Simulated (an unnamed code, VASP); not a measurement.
# One calculation of TePt, two programs

```
Pt Te
1.0
     4.23427    0.00000    0.00000
    -2.11713    3.66698    0.00000
     0.00000    0.00000    5.62377
Pt Te
2 2
Direct
  0.00000 0.00000 0.00000
  0.00000 0.00000 0.50000
  0.33333 0.66667 0.25000
  0.66667 0.33333 0.75000
```

Change from the starting cell: volume scaled by 0.98.

Alike in both runs: task single point; functional PBEsol; k mesh 7 × 7 × 5; occupations fermi-dirac, width 0.05 eV; no spin polarisation.

|  | VASP | unnamed code |
| --- | --- | --- |
| version | VASP 6.6.1 | unnamed code |
| potentials or method | VASP PAW PBE potentials, release 64 (Pt, Te), cutoff 520 eV | all-electron LAPW, scalar-relativistic |

|  | VASP | unnamed code | unnamed code less VASP |
| --- | --- | --- | --- |
| gap on the k mesh at the Fermi level (eV) | none | none | - |
| pressure (GPa) | -2.7 | -2.6 | +0.15 |
| traceless stress, the component that is largest in VASP (GPa) | -1.12 | -1.12 | +0.002 |

VASP's potentials were made for PBE, not for PBEsol. A gap of «none» marks a metal or a gap that the smearing closes. The unnamed code ran all-electron here, and VASP with PAW potentials.

Spin-orbit coupling is off throughout.

How long it took:

- unnamed code: 22 s of wall time on 2 threads of an Arm Neoverse V1, started by `dft run input.yaml --threads 2 --pin off --max-ram 8192MiB --backend cpu --events-out ev --progress --plain --runs-dir out`.

Each run was timed once on a host shared with other jobs, which can slow it. A time includes anything else that the run computed. The unnamed code was a development build.
